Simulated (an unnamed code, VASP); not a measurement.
One calculation of ScSbSe3, two programs

```
CELL_PARAMETERS angstrom
4.07233 0.00000 0.00000
0.00000 4.07233 0.00000
0.00000 0.00000 7.92753
ATOMIC_POSITIONS crystal
Sc 0.50000 0.50000 0.00000
Sb 0.00000 0.00000 0.00000
Se 0.00000 0.00000 0.33883
Se 0.00000 0.00000 0.66117
Se 0.50000 0.50000 0.50000
```

Alike in both runs: task single point; functional PBE; k mesh 4 × 4 × 2; occupations gaussian, width 0.1 eV; collinear spin.

|  | VASP | unnamed code |
| --- | --- | --- |
| version | VASP 6.6.1 | unnamed code |
| potentials or method | VASP PAW PBE potentials, release 64 (Sc_sv, Sb, Se) | scalar-relativistic, plane waves, PAW |
| plane-wave cutoff (eV) | 520 | 420 |
| valence electrons in the cell | 34 | 74 |

```csv
,VASP,unnamed code,unnamed code less VASP
gap on the k mesh at the Fermi level (eV),none,none,-
pressure (GPa),0.0,0.0,-0.06
net moment per atom (μB),0.00,0.00,0.000
```

A gap of «none» marks a metal or a gap that the smearing closes. VASP's potentials hold 34 valence electrons a cell and the unnamed code's 74, so a difference there can come from the potentials and not from the codes. The unnamed code's warnings: seeded moment not kept.

The k mesh is coarse, so the values compare programs but aren't converged. Neither program's run includes spin-orbit coupling.

Run times:

- unnamed code: 22 s of wall time on 1 thread of an Arm Neoverse V1, started by `dft run input.yaml --threads 1 --pin off --max-ram 2560MiB --backend cpu --events-out ev --progress --plain --runs-dir out`.

Each time is that of a single run on a shared host, so it is rough. A run may also have computed things that aren't shown. The unnamed code was a development build. These times show the scale of the cost.
